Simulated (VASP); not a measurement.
Set up this calculation in VASP 6.6.1, as the native input.

* Task: single point
* Functional: PBEsol
* Potentials or basis: VASP PAW PBE potentials, release 64 (Ni, Al, N)
* Cutoff: 520 eV
* k mesh: 10 × 10 × 1
* Occupations: gaussian, width 0.1 eV
* Spin: no spin polarisation
* Dipole correction: yes
* Further INCAR settings: ALGO = Normal; EDIFF = 1e-06; NBANDS = 31

The structure of Al3Ni3N lies in POSCAR:

```
Al3Ni3N
1.0
    2.8621655562      0.0000000000      0.0000000000
    0.0000000000      2.8621655562      0.0000000000
    0.0000000000      0.0000000000     26.1554138905
Ni Al N
3 3 1
Direct
    0.5000000000      0.5000000000      0.3249805198
    0.5000000000      0.5000000000      0.4344097021
    0.5000000000      0.5000000000      0.5461082211
    0.0000000000      0.0000000000      0.3796951109
    0.0000000000      0.0000000000      0.4892465812
    0.0000000000      0.0000000000      0.5974673309
    0.3333333333      0.3333333333      0.6455133235
```

One way to write it, as run:

INCAR

```
PREC = Accurate
ENCUT = 520
EDIFF = 1E-6
ISMEAR = 0
SIGMA = 0.1
LREAL = F
LASPH = T
NELM = 60
ALGO = Normal
ISIF = 2
LWAVE = F
LCHARG = F
LDIPOL = T
IDIPOL = 3
DIPOL = 0.5 0.5 0.488
GGA = PS
NBANDS = 31
```

KPOINTS

```
Automatic mesh
0
Gamma
  10 10 1
```

Potentials or basis: VASP PAW PBE potentials, release 64 (Ni, Al, N).

The run is started by

```console
$ cat potpaw_PBE.64/Ni/POTCAR potpaw_PBE.64/Al/POTCAR potpaw_PBE.64/N/POTCAR > POTCAR
$ mpirun -np 1 vasp_std > vasp.out
```

Results of the run:

The largest force is 2.891 eV/Å and the band gap on the k mesh is zero (bands 22 and 23 overlap by 0.59 eV).

Caveat: the PAW data sets were made with another functional, which shifts forces and pressure a little; the run has no spin polarisation.

Run time: 5.6 min on 1 thread of Intel(R) Xeon(R) 6975P-C (Granite Rapids), on a shared host, peak memory 0.42 GiB.
